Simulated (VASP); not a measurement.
# Ge: single point with PBE

Crystal: Ge.

```
CELL_PARAMETERS angstrom
0.00000 3.64293 5.87511
1.75824 0.00000 5.87511
1.75824 3.64293 0.00000
ATOMIC_POSITIONS crystal
Ge 0.81733 0.81733 0.18267
Ge 0.06733 0.06733 0.43267
Ge 0.18267 0.18267 0.81733
Ge 0.43267 0.43267 0.06733
```

The cell was generated, and may not be a known phase.

```yaml
Program: VASP 6.6.1
Task: single point
Functional: PBE
Potentials_or_basis: VASP PAW PBE potentials, release 64 (Ge_d)
Cutoff: 520 eV
k_mesh: 6 × 6 × 6
Occupations: gaussian, width 0.1 eV
Spin: no spin polarisation
```

| Property | Result |
| --- | --- |
| Pressure | 15.1 GPa |
| Largest force | 0.466 eV/Å |
| Band gap on the k mesh | zero (bands 28 and 29 overlap by 0.62 eV) |

Forces on the atoms (eV/Å):
```
Ge   0.000  0.000  0.466
Ge   0.000  0.000  0.466
Ge   0.000  0.000 -0.466
Ge   0.000  0.000 -0.466
```

Stress tensor (GPa, compression positive):
```
23.61  0.00  0.00
 0.00  8.36  0.00
 0.00  0.00 13.44
```

Levels at points of the mesh, in eV from the Fermi level:
```csv
k point,band 25,band 26,band 27,band 28,band 29,band 30,band 31,band 32
"(0.00, 0.00, 0.00)",-0.09,-0.01,0.11,0.44,0.59,0.87,2.88,3.80
"(0.50, 0.00, 0.00)",-4.30,-3.94,-2.07,-1.66,-0.18,0.77,2.31,4.09
"(0.50, 0.50, 0.00)",-1.91,-1.91,0.11,0.11,1.93,1.93,3.86,3.86
"(0.50, 0.00, 0.50)",-4.74,-4.74,-0.81,-0.81,1.90,1.90,5.95,5.95
"(0.00, 0.50, 0.50)",-1.68,-1.68,-1.23,-1.23,0.98,0.98,4.18,4.18
```

It took 2.5 min on 1 thread of Intel(R) Xeon(R) Platinum 8375C CPU @ 2.90GHz (Ice Lake) (shared host), peak memory 0.3 GiB.

Caveat: the stress differs along the axes, from 8 to 24 GPa; semilocal functionals underestimate gaps, and a narrow one can read as zero.
